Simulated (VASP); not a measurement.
A run of VASP 6.6.1 is set up as follows.

INCAR

```
SYSTEM = Sm3O
PREC = Accurate ; ENCUT = 600
EDIFF = 1E-6 ; ISMEAR = 0
SIGMA = 0.1 ; LREAL = .False.
LASPH = .True. ; NELM = 200
ALGO = Normal ; ISIF = 2
LWAVE = .False. ; LCHARG = .False.
GGA = PE ; NBANDS = 28
GGA_COMPAT = .False. ; LMAXMIX = 6
```

The input KPOINTS:

```
Automatic mesh
0
Gamma
  12 12 14
  0 0 0
```

Contents of POSCAR:

```
Sm3O
1.0
    5.8444803439      0.0000000000      0.0000000000
   -2.9222401719      5.0614684497      0.0000000000
    0.0000000000      0.0000000000      3.5939581550
Sm O
3 1
Direct
    0.5000000000      0.0000000000      0.0000000000
    0.0000000000      0.5000000000      0.0000000000
    0.5000000000      0.5000000000      0.0000000000
    0.0000000000      0.0000000000      0.0000000000
```

Potentials or basis: VASP PAW PBE potentials, release 64 (Sm_3, O), 4f in core.

Run with:

```bash
$ cat potpaw_PBE.64/Sm_3/POTCAR potpaw_PBE.64/O/POTCAR > POTCAR
$ mpirun -np 1 vasp_std > vasp.out
```

Problem. Estimate the band gap on the k mesh.

Solution. Zero (an odd number of electrons rules out a gap without spin polarisation).

Problem. What does it give for the pressure?

Solution. 0.4 GPa.

Stress tensor (GPa, compression positive):
```
0.52 0.00 0.00
0.00 0.52 0.00
0.00 0.00 0.04
```

Caveat: spin-orbit coupling is left out, which moves the levels of the heavy elements; the 4f electrons are frozen in the core, so they carry no moment and show no levels; an odd number of electrons without spin polarisation forces a metal; a magnetic or distorted state may lie lower; the run has no spin polarisation. Spin polarisation is off, so any magnetic state and its effect on volume and gap are missing.

The PBE single point behind this (4 atoms in its input) took 5.7 min of wall time on one MPI rank of Intel Xeon Platinum 8375C (Ice Lake). The host was shared with other jobs, which can slow a run.
